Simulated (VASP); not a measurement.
# HfZrS4 (an interface model) in VASP: single point with PBE

Aim: the single point of HfZrS4 (an interface model) with PBE.

Program: VASP 6.6.1. These are calculated values, not measurements. Logs are shortened: lines on timing, memory, paths and dates and some standing lists are left out, and cuts for length are marked.

### 1 The cell of the first run

The cell holds layers of an interface, 6 atoms: a = 3.669 Å, b = 3.669 Å, c = 24.380 Å, α = 90.00°, β = 90.00°, γ = 120.00°.

### 2 Single point, PBE

INCAR

```
  PREC = Accurate
  ENCUT = 400
  EDIFF = 1E-6
  ISMEAR = 0
  SIGMA = 0.04
  LREAL = False
  LASPH = True
  NELM = 120
  ALGO = Normal
  ISIF = 2
  LWAVE = False
  LCHARG = False
  LDIPOL = True
  IDIPOL = 3
  DIPOL = 0.5 0.5 0.500
  GGA = PE
  NBANDS = 32
  GGA_COMPAT = False
  NELMDL = -8
```

KPOINTS

```
regular mesh
0
Gamma
  12 12 1
```

POSCAR

```
HfZrS4
1.0
    3.6688383920      0.0000000000      0.0000000000
   -1.8344191960      3.1773072499      0.0000000000
    0.0000000000      0.0000000000     24.3800000000
S Hf Zr
4 1 1
Direct
    0.3333333333      0.6666666667      0.2975669469
    0.6666666667      0.3333333333      0.4155896090
    0.0000000000      0.0000000000      0.5832901277
    0.3333333333      0.6666666667      0.7027322082
    0.0000000000      0.0000000000      0.3565769136
    0.6666666667      0.3333333333      0.6430136778
```

Potentials or basis: VASP PAW PBE potentials, release 64 (S, Hf_pv, Zr_sv).

On the command line:

```sh
cat potpaw_PBE.64/S/POTCAR potpaw_PBE.64/Hf_pv/POTCAR potpaw_PBE.64/Zr_sv/POTCAR > POTCAR
mpirun -np 1 vasp_std > vasp.out
```

OUTCAR:

```text
PREC = Accurate
   ENCUT = 400
   EDIFF = 1E-6
   ISMEAR = 0
   LREAL = False
   LASPH = True
   NELM = 120
   ISIF = 2
   GGA = PE
   NELMDL = -8

 ion  position               nearest neighbor table
   1  0.333  0.667  0.298-   5 2.56   5 2.56   5 2.56
   2  0.667  0.333  0.416-   5 2.56   5 2.56   5 2.56
   3  0.000  0.000  0.583-   6 2.57   6 2.57   6 2.57
   4  0.333  0.667  0.703-   6 2.57   6 2.57   6 2.57
   5  0.000  0.000  0.357-   1 2.56   1 2.56   1 2.56   2 2.56   2 2.56   2 2.56
   6  0.667  0.333  0.643-   4 2.57   4 2.57   4 2.57   3 2.57   3 2.57   3 2.57

  LATTYP: Found a hexagonal cell.
 ALAT       =     3.6688383920
 C/A-ratio  =     6.6451550587

  Lattice vectors:

 A1 = (   3.6688383920,   0.0000000000,   0.0000000000)
 A2 = (  -1.8344191960,   3.1773072499,   0.0000000000)
 A3 = (   0.0000000000,   0.0000000000,  24.3800000000)

Analysis of symmetry for initial positions (statically):
=====================================================================
 Subroutine PRICEL returns:
 Original cell was already a primitive cell.

 Routine SETGRP: Setting up the symmetry group for a
 hexagonal supercell.

 Subroutine GETGRP returns: Found  6 space group operations
 (whereof  6 operations were pure point group operations)
 out of a pool of 24 trial point group operations.

The static configuration has the point symmetry C_3v.

Analysis of symmetry for dynamics (positions and initial velocities):
=====================================================================
 Subroutine PRICEL returns:
 Original cell was already a primitive cell.

 Routine SETGRP: Setting up the symmetry group for a
 hexagonal supercell.

 Subroutine GETGRP returns: Found  6 space group operations
 (whereof  6 operations were pure point group operations)
 out of a pool of 24 trial point group operations.

The dynamic configuration has the point symmetry C_3v.

 Subroutine INISYM returns: Found  6 space group operations
 (whereof  6 operations are pure point group operations),
 and found     1 'primitive' translations

----------------------------------------------------------------------------------------

                                     Primitive cell

  volume of cell :     284.1983

  direct lattice vectors                    reciprocal lattice vectors
     3.668838392  0.000000000  0.000000000     0.272565835  0.157365958  0.000000000
    -1.834419196  3.177307250  0.000000000     0.000000000  0.314731916  0.000000000
     0.000000000  0.000000000 24.380000000     0.000000000  0.000000000  0.041017227

  length of vectors
     3.668838392  3.668838392 24.380000000     0.314731916  0.314731916  0.041017227

  position of ions in fractional coordinates (direct lattice)
     0.333333333  0.666666667  0.297566947
     0.666666667  0.333333333  0.415589609
     0.000000000  0.000000000  0.583290128
     0.333333333  0.666666667  0.702732208
     0.000000000  0.000000000  0.356576914
     0.666666667  0.333333333  0.643013678

  ion indices of the primitive-cell ions
   primitive index   ion index
                 1           1
                 2           2
                 3           3
                 4           4
                 5           5
                 6           6

----------------------------------------------------------------------------------------

 KPOINTS: regular mesh

Automatic generation of k-mesh.
 Grid dimensions read from file:
 generate k-points for:   12   12    1

 Generating k-lattice:

  Cartesian coordinates                     Fractional coordinates (reciprocal lattice)
     0.022713820  0.013113830  0.000000000     0.083333333  0.000000000  0.000000000
     0.000000000  0.026227660  0.000000000     0.000000000  0.083333333  0.000000000
     0.000000000  0.000000000  0.041017227     0.000000000  0.000000000  1.000000000

  Length of vectors
     0.026227660  0.026227660  0.041017227

  Shift w.r.t. Gamma in fractional coordinates (k-lattice)
     0.000000000  0.000000000  0.000000000

 Subroutine IBZKPT returns following result:
 ===========================================

 Found     19 irreducible k-points:

 Following reciprocal coordinates:
            Coordinates               Weight
  0.000000  0.000000  0.000000      1.000000
  0.083333  0.000000  0.000000      6.000000
  0.166667 -0.000000  0.000000      6.000000
  0.250000 -0.000000  0.000000      6.000000
  0.333333 -0.000000  0.000000      6.000000
  0.416667  0.000000  0.000000      6.000000
[... 11 lines left out ...]
  0.333333  0.250000  0.000000     12.000000
  0.333333  0.333333  0.000000      2.000000
   k-points           NKPTS =     19   k-points in BZ     NKDIM =     19   number of bands    NBANDS=     32
   number of dos      NEDOS =    301   number of ions     NIONS =      6
   total plane-waves  NPLWV =  92160
   dimension x,y,z NGX =    24 NGY =   24 NGZ =  160
   dimension x,y,z NGXF=    48 NGYF=   48 NGZF=  320
   ions per type =               4   1   1
   NGX,Y,Z   is equivalent  to a cutoff of  10.88, 10.88, 10.91 a.u.
   NGXF,Y,Z  is equivalent  to a cutoff of  21.75, 21.75, 21.82 a.u.
 SYSTEM =  unknown system
   PREC   = accura    normal or accurate (medium, high low for compatibility)
   ISTART =      0    job   : 0-new  1-cont  2-samecut
   ICHARG =      2    charge: 1-file 2-atom 10-const
   ISPIN  =      1    spin polarized calculation?
   LNONCOLLINEAR =      F non collinear calculations
   LSORBIT =      F    spin-orbit coupling
   LASPH  =      T    aspherical Exc in radial PAW
   ENCUT  =  400.0 eV  29.40 Ry    5.42 a.u.   5.98  5.98 39.76*2*pi/ulx,y,z
   NELM   =    120;   NELMIN=  2; NELMDL= -8     # of ELM steps
   EDIFF  = 0.1E-05   stopping-criterion for ELM
   LREAL  =      F    real-space projection
   EDIFFG = 0.1E-04   stopping-criterion for IOM
   NSW    =      0    number of steps for IOM
   IBRION =     -1    ionic relax: 0-MD 1-quasi-New 2-CG
   NFREE  =      0    steps in history (QN), initial steepest desc. (CG)
   ISIF   =      2    stress and relaxation
   ISYM   =      2    0-nonsym 1-usesym 2-fastsym
   POTIM  = 0.5000    time-step for ionic-motion
   TEBEG  =    0.0;   TEEND  =   0.0 temperature during run
   PSTRESS=    0.0 pullay stress
   NELECT =      46.0000    total number of electrons
   NUPDOWN=      -1.0000    fix difference up-down
   EMIN   =  10.00;   EMAX   =-10.00  energy-range for DOS
   EFERMI =   0.00;   METHOD = LEGACY
   ISMEAR =     0;   SIGMA  =   0.04  broadening in eV -4-tet -1-fermi 0-gaus
   EFERMI_NEDOS =   21; number of points for ismear=-14 and -15
   IALGO  =     38    algorithm
   IMIX   =      4    mixing-type and parameters
     AMIX     =   0.40;   BMIX     =  1.00
     AMIX_MAG =   1.60;   BMIX_MAG =  1.00
  volume/ion in A,a.u.               =      47.37       319.64
  Fermi-wavevector in a.u.,A,eV,Ry     =   0.892182  1.685980 10.830092  0.795989
  Thomas-Fermi vector in A             =   2.014098
   LORBIT       =      0    0 simple, 1 ext, 2 COOP (PROOUT), +10 PAW based schemes
   GGA     = PE    functional components
   LHFCALC =     F    Hartree Fock is set to
   AEXX    =    0.0000 exact exchange contribution
   IVDW    =     0    specifies the selected vdW correction
   LEPSILON=     F    determine dielectric tensor
   LRPA    =     F    only Hartree local field effects (RPA)
 non-spin polarized calculation
 Gauss-broadening in eV      SIGMA  =   0.04
  energy-cutoff  :      400.00
  volume of cell :      284.20
 maximum number of plane-waves:      5232
 NGX is ok and might be reduce to    24
   NGX = 11   NGY = 11   NGZ = 79

 dipolmoment           0.000000      0.000000     -0.000600 electrons x Angstroem

 number of electron      46.0000009 magnetization

 dipolmoment           0.000000      0.000000      0.000195 electrons x Angstroem

 Free energy of the ion-electron system (eV)
  ---------------------------------------------------
  ext. energy  EPLUGINS =         0.00000000
  ---------------------------------------------------
  free energy    TOTEN  =       -44.35899014 eV

  energy without entropy =      -44.35899014  energy(sigma->0) =      -44.35899014

 E-fermi :  -1.3102     XC(G=0):  -5.1115

 val. band max:       -1.5443885363   @ k =   0.0000   0.0000   0.0000
 cond. band min:      -0.4024748406   @ k =   0.5000  -0.0000   0.0000
 fundamental gap:      1.1419136957
 Fermi energy:        -1.3102283686

 k-point     1 :       0.0000    0.0000    0.0000
  band No.  band energies     occupation
      1     -50.4255      2.00000
      2     -32.2496      2.00000
      3     -32.1417      2.00000
      4     -32.1417      2.00000
      5     -28.4841      2.00000
      6     -28.3314      2.00000
[... 24 lines left out ...]
     31       3.6718      0.00000
     32       3.8221      0.00000

 k-point     2 :       0.0833    0.0000    0.0000
  band No.  band energies     occupation
      1     -50.4243      2.00000
      2     -32.2474      2.00000
      3     -32.1533      2.00000
      4     -32.1443      2.00000
      5     -28.4803      2.00000
      6     -28.3492      2.00000
[... 24 lines left out ...]
     31       3.6251      0.00000
     32       3.7180      0.00000

 k-point     3 :       0.1667   -0.0000    0.0000
  band No.  band energies     occupation
      1     -50.4209      2.00000
      2     -32.2415      2.00000
      3     -32.1846      2.00000
      4     -32.1514      2.00000
      5     -28.4700      2.00000
      6     -28.3972      2.00000
[... 24 lines left out ...]
     31       3.3774      0.00000
     32       3.5616      0.00000

 k-point     4 :       0.2500   -0.0000    0.0000
  band No.  band energies     occupation
      1     -50.4162      2.00000
      2     -32.2344      2.00000
      3     -32.2260      2.00000
      4     -32.1611      2.00000
      5     -28.4652      2.00000
      6     -28.4526      2.00000
[... 24 lines left out ...]
     31       3.5390      0.00000
     32       3.6080      0.00000

 k-point     5 :       0.3333   -0.0000    0.0000
  band No.  band energies     occupation
      1     -50.4115      2.00000
      2     -32.2695      2.00000
      3     -32.2247      2.00000
      4     -32.1708      2.00000
      5     -28.5267      2.00000
      6     -28.4406      2.00000
[... 409 lines left out ...]
     31       4.0663      0.00000
     32       4.5641      0.00000

 k-point    17 :       0.2500    0.2500    0.0000
  band No.  band energies     occupation
      1     -50.4068      2.00000
      2     -32.2784      2.00000
      3     -32.2185      2.00000
      4     -32.2117      2.00000
      5     -28.5394      2.00000
      6     -28.4411      2.00000
[... 24 lines left out ...]
     31       3.7627      0.00000
     32       4.4196      0.00000

 k-point    18 :       0.3333    0.2500    0.0000
  band No.  band energies     occupation
      1     -50.4051      2.00000
      2     -32.2798      2.00000
      3     -32.2309      2.00000
      4     -32.2138      2.00000
      5     -28.5413      2.00000
      6     -28.4659      2.00000
[... 24 lines left out ...]
     31       3.9684      0.00000
     32       4.2754      0.00000

 k-point    19 :       0.3333    0.3333    0.0000
  band No.  band energies     occupation
      1     -50.4044      2.00000
      2     -32.2588      2.00000
      3     -32.2588      2.00000
      4     -32.2128      2.00000
      5     -28.5088      2.00000
      6     -28.5088      2.00000
[... 24 lines left out ...]
     31       3.7781      0.00000
     32       4.3594      0.00000

------------------------ aborting loop because EDIFF is reached ----------------------------------------

 vacuum level on the upper side and lower side of the slab       (xc-potential included)        -0.119        -0.131

  FORCE on cell =-STRESS in cart. coord.  units (eV):
  Direction    XX          YY          ZZ          XY          YZ          ZX
  --------------------------------------------------------------------------------------
  -------------------------------------------------------------------------------------
  Total       -0.3195803     -0.3195803     -0.2236748     -0.0000000      0.0000000      0.0000000
  in kB       -1.8016442     -1.8016442     -1.2609742     -0.0000000      0.0000000      0.0000000
  external PRESSURE =      -1.6214209 kB  Pullay stress =       0.0000000 kB

 VOLUME and BASIS-vectors are now :
 -----------------------------------------------------------------------------
  energy-cutoff  :      400.00
  volume of cell :      284.20
      direct lattice vectors                 reciprocal lattice vectors
     3.668838392  0.000000000  0.000000000     0.272565835  0.157365958  0.000000000
    -1.834419196  3.177307250  0.000000000     0.000000000  0.314731916  0.000000000
     0.000000000  0.000000000 24.380000000     0.000000000  0.000000000  0.041017227

 POSITION                                       TOTAL-FORCE (eV/Angst)
 -----------------------------------------------------------------------------------
     -0.00000      2.11820      7.25468         0.000000     -0.000000      0.063270
      1.83442      1.05910     10.13207         0.000000     -0.000000     -0.063457
      0.00000      0.00000     14.22061        -0.000000      0.000000     -0.008544
     -0.00000      2.11820     17.13261        -0.000000      0.000000      0.008964
      0.00000      0.00000      8.69335         0.000000     -0.000000     -0.000336
      1.83442      1.05910     15.67667        -0.000000     -0.000000      0.000103
 -----------------------------------------------------------------------------------
    total drift:                               -0.000000      0.000000      0.000054

  FREE ENERGIE OF THE ION-ELECTRON SYSTEM (eV)
  ---------------------------------------------------
  free  energy   TOTEN  =       -44.3589901397 eV

  energy  without entropy=      -44.3589901397  energy(sigma->0) =      -44.35899014

 vacuum level on the upper side and lower side of the slab         4.795         4.782
```

Wall time 2.8 min (1 thread of Intel Xeon 8481C, shared host); peak memory 0.35 GiB.

What came out:

```yaml
Free_energy: -44.3590 eV
Largest_force: 0.063 eV/Å
Band_gap_on_the_k_mesh: 1.14 eV (least direct gap 1.69 eV)
```

Forces on the atoms (eV/Å):
```
S    0.000  0.000  0.063
S    0.000  0.000 -0.063
S    0.000  0.000 -0.009
S    0.000  0.000  0.009
Hf   0.000  0.000  0.000
Zr   0.000  0.000  0.000
```

Caveat: spin-orbit coupling is left out, which moves the levels of the heavy elements.
